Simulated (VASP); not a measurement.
# InGaN2 (P3m1) in VASP: a series of runs, part 2 of 2

VASP 6.6.1. The steps go on from the part before.

## Step 3: Single point, r2SCAN (atom 3 (N) moved by (+0.000, +0.200) A along x and z)

Contents of POSCAR:

```
InGaN2
1.0
    3.3593733127      0.0000000000      0.0000000000
   -1.6796866563      2.9093026296      0.0000000000
    0.0000000000      0.0000000000      5.5048904137
In Ga N
1 1 2
Direct
    0.0000000000      0.0000000000      0.9976350867
    0.6666666667      0.3333333333      0.4954855885
    0.6666666667      0.3333333333      0.1825196686
    0.0000000000      0.0000000000      0.6022899880
```

Contents of INCAR.step1:

```
SYSTEM = InGaN2
ALGO = Normal
EDIFF = 1E-5
ENCUT = 660
GGA = PE
GGA_COMPAT = .False.
ISMEAR = 0
LASPH = .True.
LCHARG = .False.
LREAL = .False.
LWAVE = .True.
NBANDS = 26
NELM = 120
PREC = Accurate
SIGMA = 0.05
```

Contents of INCAR.step2:

```
SYSTEM = InGaN2
ALGO = Normal
EDIFF = 1E-6
ENCUT = 660
GGA_COMPAT = .False.
ISIF = 2
ISMEAR = 0
ISTART = 1
LASPH = .True.
LCHARG = .False.
LMIXTAU = .True.
LREAL = .False.
LWAVE = .False.
METAGGA = R2SCAN
NBANDS = 26
NELM = 120
PREC = Accurate
SIGMA = 0.05
```

Contents of KPOINTS:

```
k-points
0
Gamma
  12 12 6
  0 0 0
```

Potentials or basis: VASP PAW PBE potentials, release 64 (In_d, Ga_d, N).

Command:

```sh
$ cat potpaw_PBE.64/In_d/POTCAR potpaw_PBE.64/Ga_d/POTCAR potpaw_PBE.64/N/POTCAR > POTCAR
$ cp INCAR.step1 INCAR
$ mpirun -np 1 vasp_std > vasp.out
$ cp INCAR.step2 INCAR
$ mpirun -np 1 vasp_std > vasp.out
```

OUTCAR:

```text
SYSTEM = InGaN2
   EDIFF = 1E-6
   ENCUT = 660
   ISIF = 2
   ISMEAR = 0
   ISTART = 1
   LASPH = .True.
   LREAL = .False.
   METAGGA = R2SCAN
   NELM = 120
   PREC = Accurate

 ion  position               nearest neighbor table
   1  0.000  0.000  0.998-   4 2.18   3 2.19   3 2.19   3 2.19   2 3.36   2 3.36   2 3.36   2 3.38
                             2 3.38   2 3.38
   2  0.667  0.333  0.495-   3 1.72   4 2.03   4 2.03   4 2.03   1 3.36   1 3.36   1 3.36   1 3.38
                             1 3.38   1 3.38
   3  0.667  0.333  0.183-   2 1.72   1 2.19   1 2.19   1 2.19
   4  0.000  0.000  0.602-   2 2.03   2 2.03   2 2.03   1 2.18

  LATTYP: Found a hexagonal cell.
 ALAT       =     3.3593733127
 C/A-ratio  =     1.6386658764

  Lattice vectors:

 A1 = (   3.3593733127,   0.0000000000,   0.0000000000)
 A2 = (  -1.6796866563,   2.9093026296,   0.0000000000)
 A3 = (   0.0000000000,   0.0000000000,   5.5048904137)

Analysis of symmetry for initial positions (statically):
=====================================================================
[... 175 lines left out ...]

 E-fermi :   6.2338     XC(G=0): -11.9629

 val. band max:        5.9534773124   @ k =   0.0000   0.0000   0.0000
 cond. band min:       6.5281350720   @ k =   0.0000   0.0000   0.0000
 fundamental gap:      0.5746577596
 Fermi energy:         6.2337899673

 k-point     1 :       0.0000    0.0000    0.0000
  band No.  band energies     occupation
      1     -10.4173      2.00000
      2      -9.7986      2.00000
      3      -8.1163      2.00000
      4      -8.1003      2.00000
      5      -8.1003      2.00000
      6      -7.9674      2.00000
[... 685 lines left out ...]
     25      17.3993      0.00000
     26      17.7810      0.00000

 [... further k-points ...]

------------------------ aborting loop because EDIFF is reached ----------------------------------------

  FORCE on cell =-STRESS in cart. coord.  units (eV):
  Direction    XX          YY          ZZ          XY          YZ          ZX
  --------------------------------------------------------------------------------------
  -------------------------------------------------------------------------------------
  Total       -1.1734893     -1.1734893      5.5444331     -0.0000000      0.0000000     -0.0000000
  in kB      -34.9457104    -34.9457104    165.1094340     -0.0000000      0.0000000     -0.0000000
  external PRESSURE =      31.7393378 kB  Pullay stress =       0.0000000 kB

 VOLUME and BASIS-vectors are now :
 -----------------------------------------------------------------------------
  energy-cutoff  :      660.00
  volume of cell :       53.80
      direct lattice vectors                 reciprocal lattice vectors
     3.359373313  0.000000000  0.000000000     0.297674568  0.171862492  0.000000000
    -1.679686656  2.909302630  0.000000000     0.000000000  0.343724984  0.000000000
     0.000000000  0.000000000  5.504890414     0.000000000  0.000000000  0.181656659

 POSITION                                       TOTAL-FORCE (eV/Angst)
 -----------------------------------------------------------------------------------
      0.00000      0.00000      5.49187        -0.000000     -0.000000      1.047127
      1.67969      0.96977      2.72759         0.000000      0.000000      3.659372
      1.67969      0.96977      1.00475        -0.000000      0.000000     -5.747626
      0.00000      0.00000      3.31554        -0.000000     -0.000000      1.041127
 -----------------------------------------------------------------------------------
    total drift:                               -0.000001     -0.000001     -0.003607

  FREE ENERGIE OF THE ION-ELECTRON SYSTEM (eV)
  ---------------------------------------------------
  free  energy   TOTEN  =       -53.0127078250 eV

  energy  without entropy=      -53.0127078250  energy(sigma->0) =      -53.01270783
```

OUTCAR.step1:

```text
SYSTEM = InGaN2
   EDIFF = 1E-5
   ENCUT = 660
   GGA = PE
   ISMEAR = 0
[... 927 lines left out ...]
      0.00000      0.00000      5.49187         0.000000     -0.000000      0.896771
      1.67969      0.96977      2.72759        -0.000000      0.000000      3.650557
      1.67969      0.96977      1.00475         0.000000     -0.000000     -5.517295
      0.00000      0.00000      3.31554         0.000000     -0.000000      0.969966
 -----------------------------------------------------------------------------------
    total drift:                                0.000001     -0.000001      0.000695

  FREE ENERGIE OF THE ION-ELECTRON SYSTEM (eV)
  ---------------------------------------------------
  free  energy   TOTEN  =       -22.0598025600 eV

  energy  without entropy=      -22.0598024016  energy(sigma->0) =      -22.05980248
```

Wall time 15 min (1 thread of Oxide Virtual Turin-like, shared host); peak memory 0.3 GiB.

Results:

```
Free energy            : -53.0127 eV
Pressure               : 3.2 GPa
Largest force          : 5.748 eV/Å
Band gap on the k mesh : 0.57 eV
```

Forces in eV/Å, atoms in the order of the input:
```
In   0.000  0.000  1.047
Ga   0.000  0.000  3.659
N    0.000  0.000 -5.748
N    0.000  0.000  1.041
```

Caveat: the cell differs from its parent crystal (atom 3 (N) moved by (+0.000, +0.200) A along x and z); the stress differs along the axes, from -3 to 17 GPa; semilocal functionals underestimate gaps, and a narrow one can read as zero; the PAW data sets were made with another functional, which shifts forces and pressure a little; spin-orbit coupling is left out, which moves the levels of the heavy elements.
